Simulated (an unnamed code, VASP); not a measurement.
**Ge: VASP beside the unnamed code**

INCAR

```
SYSTEM = Ge
PREC = Accurate
ENCUT = 520
EDIFF = 1E-7
ISMEAR = 0
SIGMA = 0.1
LREAL = .False.
LASPH = .True.
NELM = 80
ALGO = Normal
ISIF = 2
LWAVE = .False.
LCHARG = .True.
LDIPOL = .True.
IDIPOL = 3
DIPOL = 0.5 0.5 0.500
GGA = CA
LELF = .True.
LVHAR = .True.
LVACPOTAV = .True.
NBANDS = 21
```

KPOINTS

```
Automatic mesh
0
Gamma
  12 12 1
  0 0 0
```

The input POSCAR:

```
Ge
1.0
    4.1490000000      0.0000000000      0.0000000000
   -2.0745000000      3.5931394003      0.0000000000
    0.0000000000      0.0000000000     28.0000000000
Ge
2
Direct
    0.3333333333      0.6666666667      0.5025535714
    0.6666666667      0.3333333333      0.4974464286
```

Input for the unnamed code:

```yaml
crystal:
  lattice:
    - [4.149, 0.0, 0.0]
    - [-2.0745, 3.5931394003, 0.0]
    - [0.0, 0.0, 28.0]
  atoms:
    - { symbol: Ge, position: [0.3333333333, 0.6666666667, 0.5025535714] }
    - { symbol: Ge, position: [0.6666666667, 0.3333333333, 0.4974464286] }
  periodic: [true, true, false]
basis:
  ecutwfc: 420
kpoints:
  mp_grid: { grid: [12, 12, 1] }
hamiltonian:
  xc: lda
  pseudopotentials: { kind: paw, paw: { folder: soft_1 } }
scf:
  occupations: { method: gaussian, width: 0.1 }
output:
  forces: true
  stress: true
  eigenvalues: true
```

Alike in both runs: task single point; functional LDA; k mesh 12 × 12 × 1; occupations gaussian, width 0.1 eV; no spin polarisation.

```csv
,VASP,unnamed code
version,VASP 6.6.1,unnamed code
potentials or method,"VASP PAW LDA potentials, release 64 (Ge_d), cutoff 520 eV","scalar-relativistic, plane waves, PAW"
valence electrons in the cell,28,28
```

```tsv
	VASP	unnamed code	unnamed code less VASP
gap on the k mesh at the Fermi level (eV)	none	none	-
rms of the force components (eV/Å)	0.153	0.154	+0.0010
work function, face that differs most (eV)	5.09	5.08	-0.006
```

LDA's correlation is that of Perdew and Zunger in VASP and of Perdew and Wang (1992) in the unnamed code. Atom by atom the forces differ by 0.001 eV/Å (rms over components). A gap of «none» marks a metal or a gap that the smearing closes.

How long it took:

- unnamed code: 6.8 s of wall time on 1 thread of an Arm Neoverse V2, started by `dft run input.yaml --threads 1 --pin off --max-ram 3072MiB --backend cpu --events-out ev --progress --plain --runs-dir out`.

Each run was timed once on a shared host, so it is rough. A run may also have computed things that aren't shown. The unnamed code was a development build.
